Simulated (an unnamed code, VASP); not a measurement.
## Two plane-wave programs on HfTeSe

```
Hf Se Te
1.0
     3.82339    0.00000    0.00000
    -1.91170    3.31116    0.00000
     0.00000    0.00000   24.22670
Hf Se Te
2 2 2
Direct
  0.00000 0.00000 0.26293
  0.83333 0.66667 0.54912
  0.33333 0.66667 0.32457
  0.16667 0.33333 0.61076
  0.66667 0.33333 0.18575
  0.50000 0.00000 0.47193
```

Alike in both runs: task single point; functional PBE; dispersion D3(BJ); k mesh 9 × 9 × 1; occupations gaussian, width 0.1 eV; no spin polarisation.

|  | VASP | unnamed code |
| --- | --- | --- |
| version | VASP 6.6.1 | unnamed code |
| potentials or method | VASP PAW PBE potentials, release 64 (Hf_pv, Se, Te), cutoff 400 eV | scalar-relativistic, plane waves, PAW |
| valence electrons in the cell | 44 | 116 |

VASP gave:

| Property | Result |
| --- | --- |
| gap on the k mesh at the Fermi level (eV) | none |
| rms of the force components (eV/Å) | 0.021 |
| work function, face that differs most (eV) | 4.75 |

Task: Estimate the unnamed code's values.

Result: gap on the k mesh at the Fermi level (eV): none; rms of the force components (eV/Å): 0.020; work function, face that differs most (eV): 4.76.

A gap of «none» marks a metal or a gap that the smearing closes. VASP's potentials hold 44 valence electrons a cell and the unnamed code's 116, so a difference there can come from the potentials and not from the codes.

Neither program's run includes spin-orbit coupling.

Time and hardware:

- unnamed code: 30 s of wall time on 1 thread of an Intel Xeon Platinum 8488C (Sapphire Rapids), started by `dft run input.yaml --threads 1 --pin off --max-ram 3072MiB --backend cpu --events-out ev --progress --plain --runs-dir out`.

Each run was timed once on a shared host, so it is rough. A run may also have computed things that aren't shown. The unnamed code was a development build.
